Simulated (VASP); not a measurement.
# ZnO in VASP: single point with PBE

Aim: the single point of ZnO with PBE.

All numbers are computed with VASP 6.6.1; they aren't measurements. Logs are shortened: lines on timing, memory, paths and dates and some standing lists are left out, and cuts for length are marked.

### 1 The cell of the first run

The cell holds a slab with vacuum, 24 atoms: a = 5.680 Å, b = 5.680 Å, c = 31.293 Å, α = 90.00°, β = 90.00°, γ = 120.00°.

### 2 Single point, PBE

File INCAR:

```
SYSTEM = ZnO
PREC     = Accurate       ! precision mode
ENCUT    = 520            ! plane-wave cutoff, eV
EDIFF    = 1E-6           ! SCF threshold, eV
ISMEAR   = 0              ! smearing method
SIGMA    = 0.1            ! smearing width, eV
LREAL    = Auto         
LASPH    = .TRUE.         ! aspherical terms in the spheres
NELM     = 60             ! most SCF steps
ALGO     = Normal         ! electronic algorithm
ISIF     = 2              ! what is computed and relaxed
LWAVE    = .FALSE.        ! write WAVECAR
LCHARG   = .FALSE.        ! write CHGCAR
LDIPOL   = .TRUE.       
IDIPOL   = 3            
DIPOL    = 0.5 0.5 0.378
GGA      = PE             ! functional
NBANDS   = 126            ! bands
LUSENCCL = .FALSE.
```

File KPOINTS:

```
regular mesh
0
G
  6 6 1
  0 0 0
```

File POSCAR:

```
ZnO
1.0
    5.6802178820      0.0000000000      0.0000000000
   -2.8401089410      4.9192129848      0.0000000000
    0.0000000000      0.0000000000     31.2934060018
O Zn
12 12
Direct
    0.6671927129      0.6661236885      0.2496726596
    0.3338572742     -0.0005451648      0.2496632312
    0.0005235663      0.3327907111      0.2491391090
    0.3329659607      0.3327386366      0.3281887668
    0.0005758582      0.6651894407      0.3281928095
    0.6681272217      0.0003475751      0.3281912272
    0.6672856279      0.6660153102      0.4100356634
    0.3339693623     -0.0006347812      0.4100713822
    0.0006325434      0.3326906288      0.4116725277
    0.3375118760      0.3326740021      0.4937645683
    0.0006479664      0.6693027266      0.4937609802
    0.6640600818     -0.0042164126      0.4937600627
    0.3334110400      0.3327816388      0.2584413396
    0.0005338423      0.6656849353      0.2584426424
    0.6676309735     -0.0000959195      0.2584419734
    0.6672182006      0.6660870450      0.3424737168
    0.3338935188     -0.0005700734      0.3424914640
    0.0005604408      0.3327567725      0.3433090789
    0.3367566323      0.3327517575      0.4264513937
    0.0005678308      0.6687575360      0.4264376428
    0.6645710839     -0.0034398378      0.4264425515
    0.6674103159      0.6658645719      0.5139292029
    0.3341330325     -0.0007528302      0.5137358697
    0.0007270265      0.3325975181      0.5075078682
```

Potentials or basis: VASP PAW PBE potentials, release 64 (O, Zn).

The run is started by

```bash
> cat potpaw_PBE.64/O/POTCAR potpaw_PBE.64/Zn/POTCAR > POTCAR
> mpirun -np 1 vasp_std > vasp.out
```

OUTCAR:

```text
SYSTEM = ZnO
   PREC = Accurate
   ENCUT = 520
   EDIFF = 1E-6
   ISMEAR = 0
   LREAL = Auto
   LASPH = .TRUE.
   NELM = 60
   ISIF = 2
   GGA = PE

 ion  position               nearest neighbor table
   1  0.667  0.666  0.250-  14 1.91  15 1.91  13 1.91
   2  0.334  0.999  0.250-  14 1.91  15 1.91  13 1.91
   3  0.001  0.333  0.249-  15 1.91  14 1.91  13 1.91
   4  0.333  0.333  0.328-  18 1.95  17 1.95  16 1.95  13 2.18
   5  0.001  0.665  0.328-  18 1.95  17 1.95  16 1.95  14 2.18
   6  0.668  0.000  0.328-  18 1.95  17 1.95  16 1.95  15 2.18
   7  0.667  0.666  0.410-  21 1.95  20 1.95  19 1.95  16 2.11
   8  0.334  0.999  0.410-  20 1.95  21 1.95  19 1.95  17 2.11
   9  0.001  0.333  0.412-  20 1.96  21 1.96  19 1.96  18 2.14
[... 10 lines left out ...]
  20  0.001  0.669  0.426-   7 1.95   8 1.95   9 1.96  11 2.11
  21  0.665  0.997  0.426-   7 1.95   8 1.95   9 1.96  12 2.11
  22  0.667  0.666  0.514-  11 1.99  10 1.99  12 1.99
  23  0.334  0.999  0.514-  12 1.98  11 1.99  10 1.99
  24  0.001  0.333  0.508-  12 1.96  10 1.96  11 1.96

  LATTYP: Found a hexagonal cell.
 ALAT       =     5.6802178820
 C/A-ratio  =     5.5091911352

  Lattice vectors:

 A1 = (   5.6802178820,   0.0000000000,   0.0000000000)
 A2 = (  -2.8401089410,   4.9192129848,   0.0000000000)
 A3 = (   0.0000000000,   0.0000000000,  31.2934060018)

Analysis of symmetry for initial positions (statically):
=====================================================================
 Subroutine PRICEL returns:
 Original cell was already a primitive cell.

 Routine SETGRP: Setting up the symmetry group for a
 hexagonal supercell.

 Subroutine GETGRP returns: Found  1 space group operations
 (whereof  1 operations were pure point group operations)
 out of a pool of 24 trial point group operations.

The static configuration has the point symmetry C_1 .

Analysis of symmetry for dynamics (positions and initial velocities):
=====================================================================
 Subroutine PRICEL returns:
 Original cell was already a primitive cell.

 Routine SETGRP: Setting up the symmetry group for a
 hexagonal supercell.

 Subroutine GETGRP returns: Found  1 space group operations
 (whereof  1 operations were pure point group operations)
 out of a pool of 24 trial point group operations.

The dynamic configuration has the point symmetry C_1 .
[... 146 lines left out ...]
   POTIM  = 0.5000    time-step for ionic-motion
   TEBEG  =    0.0;   TEEND  =   0.0 temperature during run
   PSTRESS=    0.0 pullay stress
   NELECT =     216.0000    total number of electrons
   NUPDOWN=      -1.0000    fix difference up-down
   EMIN   =  10.00;   EMAX   =-10.00  energy-range for DOS
   EFERMI =   0.00;   METHOD = LEGACY
   ISMEAR =     0;   SIGMA  =   0.10  broadening in eV -4-tet -1-fermi 0-gaus
   EFERMI_NEDOS =   21; number of points for ismear=-14 and -15
   IALGO  =     38    algorithm
   IMIX   =      4    mixing-type and parameters
     AMIX     =   0.40;   BMIX     =  1.00
     AMIX_MAG =   1.60;   BMIX_MAG =  1.00
  volume/ion in A,a.u.               =      36.43       245.87
  Fermi-wavevector in a.u.,A,eV,Ry     =   1.027200  1.941126 14.356044  1.055139
  Thomas-Fermi vector in A             =   2.161132
   LORBIT       =      0    0 simple, 1 ext, 2 COOP (PROOUT), +10 PAW based schemes
   GGA     = PE    functional components
   LHFCALC =     F    Hartree Fock is set to
   AEXX    =    0.0000 exact exchange contribution
   IVDW    =     0    specifies the selected vdW correction
   LEPSILON=     F    determine dielectric tensor
   LRPA    =     F    only Hartree local field effects (RPA)
 non-spin polarized calculation
 Gauss-broadening in eV      SIGMA  =   0.10
  energy-cutoff  :      520.00
  volume of cell :      874.41
 maximum number of plane-waves:     23616
   NGX = 21   NGY = 21   NGZ =117

 dipolmoment           0.000000      0.000000      1.630041 electrons x Angstroem

 number of electron     216.0000217 magnetization

 dipolmoment           0.000000      0.000000     -0.548077 electrons x Angstroem

 Free energy of the ion-electron system (eV)
  ---------------------------------------------------
  ext. energy  EPLUGINS =         0.00000000
  ---------------------------------------------------
  free energy    TOTEN  =      -102.12319869 eV

  energy without entropy =     -102.08845062  energy(sigma->0) =     -102.10582465

 E-fermi :  -2.7863     XC(G=0):  -4.1048

 val. band max:       -2.7876220890   @ k =  -0.3333   0.1667   0.0000
 cond. band min:      -2.7773958412   @ k =   0.3333   0.0000   0.0000
 fundamental gap:      0.0102262478
 Fermi energy:        -2.7862667358

 k-point     1 :       0.0000    0.0000    0.0000
  band No.  band energies     occupation
      1     -22.2949      2.00000
      2     -21.7973      2.00000
      3     -21.7971      2.00000
      4     -21.0974      2.00000
      5     -20.6065      2.00000
      6     -20.5926      2.00000
[... 2449 lines left out ...]
    119       2.4277      0.00000
    120       2.4296      0.00000
 [bands above 120 left out]

------------------------ aborting loop because EDIFF is reached ----------------------------------------

 vacuum level on the upper side and lower side of the slab       (xc-potential included)        -1.841         1.637

  FORCE on cell =-STRESS in cart. coord.  units (eV):
  Direction    XX          YY          ZZ          XY          YZ          ZX
  --------------------------------------------------------------------------------------
  -------------------------------------------------------------------------------------
  Total        4.2787474      4.2801634      1.0316701      0.0036235      0.0015945     -0.0022797
  in kB        7.8399587      7.8425533      1.8903315      0.0066393      0.0029216     -0.0041770
  external PRESSURE =       5.8576145 kB  Pullay stress =       0.0000000 kB

 VOLUME and BASIS-vectors are now :
 -----------------------------------------------------------------------------
  energy-cutoff  :      520.00
  volume of cell :      874.41
      direct lattice vectors                 reciprocal lattice vectors
     5.680217882  0.000000000  0.000000000     0.176049585  0.101642275 -0.000000000
    -2.840108941  4.919212985  0.000000000     0.000000000  0.203284550  0.000000000
     0.000000000  0.000000000 31.293406002     0.000000000 -0.000000000  0.031955614

 POSITION                                       TOTAL-FORCE (eV/Angst)
 -----------------------------------------------------------------------------------
      1.89794      3.27680      7.81311        -0.001380      0.000717      0.002153
     -0.94218      4.91653      7.81281        -0.001251      0.001004      0.001880
     -0.94219      1.63707      7.79641        -0.001055      0.000939     -0.005853
      0.94631      1.63681     10.27014        -0.003907     -0.000945      0.142723
     -1.88594      3.27221     10.27027         0.003028     -0.004778      0.141166
      3.79412      0.00171     10.27022         0.004004      0.004093      0.141127
[... 16 lines left out ...]
     -0.94002      4.91551     16.07655        -0.003521      0.000980     -0.837230
     -0.94048      1.63612     15.88165        -0.000712      0.000316     -0.612931
 -----------------------------------------------------------------------------------
    total drift:                               -0.027885      0.015284      0.031331

  FREE ENERGIE OF THE ION-ELECTRON SYSTEM (eV)
  ---------------------------------------------------
  free  energy   TOTEN  =      -102.1231986913 eV

  energy  without entropy=     -102.0884506151  energy(sigma->0) =     -102.10582465

 vacuum level on the upper side and lower side of the slab         0.308         3.848
```

OSZICAR:

```text
N       E                     dE             d eps       ncg     rms          rms(c)
DAV:   1     0.217127542858E+04    0.21713E+04   -0.97341E+04  5072   0.173E+03
DAV:   2     0.345167542296E+03   -0.18261E+04   -0.17342E+04  5544   0.432E+02
DAV:   3    -0.874446345872E+02   -0.43261E+03   -0.42666E+03  5802   0.205E+02
[... 30 lines left out ...]
DAV:  34    -0.102123191232E+03   -0.65242E-05   -0.46360E-07  3204   0.603E-03    0.174E-03
DAV:  35    -0.102123195311E+03   -0.40793E-05   -0.49517E-07  3330   0.373E-03    0.775E-04
DAV:  36    -0.102123197014E+03   -0.17028E-05   -0.17899E-07  3232   0.230E-03    0.109E-03
DAV:  37    -0.102123198161E+03   -0.11469E-05   -0.72138E-08  3014   0.203E-03    0.583E-04
DAV:  38    -0.102123198691E+03   -0.53027E-06   -0.77104E-08  3056   0.148E-03
   1 F= -.10212320E+03 E0= -.10210582E+03  d E =-.347481E-01
```

stdout:

```text
Offloading initialized ...    1 GPUs detected
 POSCAR found type information on POSCAR O Zn
 POSCAR found :  2 types and      24 ions
 scaLAPACK will be used selectively (only on CPU)
 LDA part: xc-table for (Slater+PW92), standard interpolation
 POSCAR, INCAR and KPOINTS ok, starting setup
 FFT: planning ... GRIDC
 FFT: planning ... GRID_SOFT
 FFT: planning ... GRID
 WAVECAR not read
 entering main loop
```

Run time: 16 min. Hardware: 1 × NVIDIA H100 80GB with 1 thread of AMD EPYC 7R13 (Zen 3), shared host; peak memory 2.5 GiB.

Results:

* Free energy: -102.1232 eV
* Largest force: 1.023 eV/Å
* Band gap on the k mesh: zero (bands 108 and 109 overlap by 0.36 eV)

Forces on the atoms (eV/Å):
```
O   -0.001  0.001  0.002
O   -0.001  0.001  0.002
O   -0.001  0.001 -0.006
O   -0.004 -0.001  0.143
O    0.003 -0.005  0.141
O    0.004  0.004  0.141
O    0.002 -0.001  0.333
O    0.000  0.000  0.336
O    0.000  0.000  0.343
O    0.024 -0.001  1.023
O   -0.012  0.019  1.023
O   -0.010 -0.021  1.022
Zn  -0.001  0.000 -0.044
Zn   0.001 -0.001 -0.044
Zn   0.001  0.001 -0.044
Zn   0.000  0.000 -0.257
Zn   0.000  0.000 -0.257
Zn   0.000  0.000 -0.245
Zn   0.001  0.000 -0.439
Zn   0.001 -0.002 -0.439
Zn   0.000  0.001 -0.439
Zn  -0.002  0.003 -0.846
Zn  -0.004  0.001 -0.837
Zn  -0.001  0.000 -0.613
```

Levels at points of the mesh, in eV from the Fermi level:
| k point | band 106 | band 107 | band 108 | band 109 | band 110 | band 111 |
| --- | --- | --- | --- | --- | --- | --- |
| (0.00, 0.00, 0.00) | -0.11 | -0.11 | 0.36 | 0.36 | 1.56 | 2.48 |
| (0.50, 0.00, 0.00) | -0.27 | -0.24 | -0.24 | 0.48 | 0.72 | 2.08 |
| (0.00, 0.50, 0.00) | -0.27 | -0.24 | -0.24 | 0.48 | 0.72 | 2.08 |
| (0.50, 0.50, 0.00) | -0.27 | -0.24 | -0.24 | 0.48 | 0.72 | 2.08 |
